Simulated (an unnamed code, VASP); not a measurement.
# One calculation of Ge3P4, two programs

```
Ge P
1.0
     5.04641    0.00000    0.00000
     0.00000    5.04641    0.00000
     0.00000    0.00000    5.04845
Ge P
3 4
Cartesian
  0.0000 2.5232 0.0000
  2.5232 0.0000 0.0000
  0.0000 0.0000 2.5242
  0.0000 2.5232 2.5242
  2.5232 0.0000 2.5242
  2.5232 2.5232 0.0000
  2.5232 2.5232 2.5242
```

Alike in both runs: functional PBE; k mesh 4 × 4 × 4; occupations gaussian, width 0.1 eV; no spin polarisation.

The unnamed code relaxed the structure, and its values are those at the end. VASP's run is a single point on that final structure, the one shown.

|  | VASP | unnamed code |
| --- | --- | --- |
| version | VASP 6.6.1 | unnamed code |
| potentials or method | VASP PAW PBE potentials, release 64 (Ge_d, P) | scalar-relativistic, plane waves, PAW |
| plane-wave cutoff (eV) | 520 | 420 |
| valence electrons in the cell | 62 | 62 |

|  | VASP | unnamed code | unnamed code less VASP |
| --- | --- | --- | --- |
| gap on the k mesh at the Fermi level (eV) | none | none | - |
| pressure (GPa) | -0.1 | 0.0 | +0.12 |

A gap of «none» marks a metal or a gap that the smearing closes.

Time and hardware:

|  | unnamed code | VASP |
| --- | --- | --- |
| wall time | 16 s | not given |
| run on | 1 thread | 1 core |
| processor | Intel Xeon at 2.6 GHz (Ice Lake) | Intel Xeon 6975P-C (Granite Rapids) |
| launch command | `dft run input.yaml --threads 1 --pin off --max-ram 2048MiB --backend cpu --events-out ev --progress --plain --runs-dir out` | `mpirun -np 1 vasp_std > vasp.out` |

Each time is that of a single run on a host shared with other jobs, which can slow it. The unnamed code's time covers its whole relaxation, of 4 steps. The unnamed code was a development build. These times show the scale of the cost.
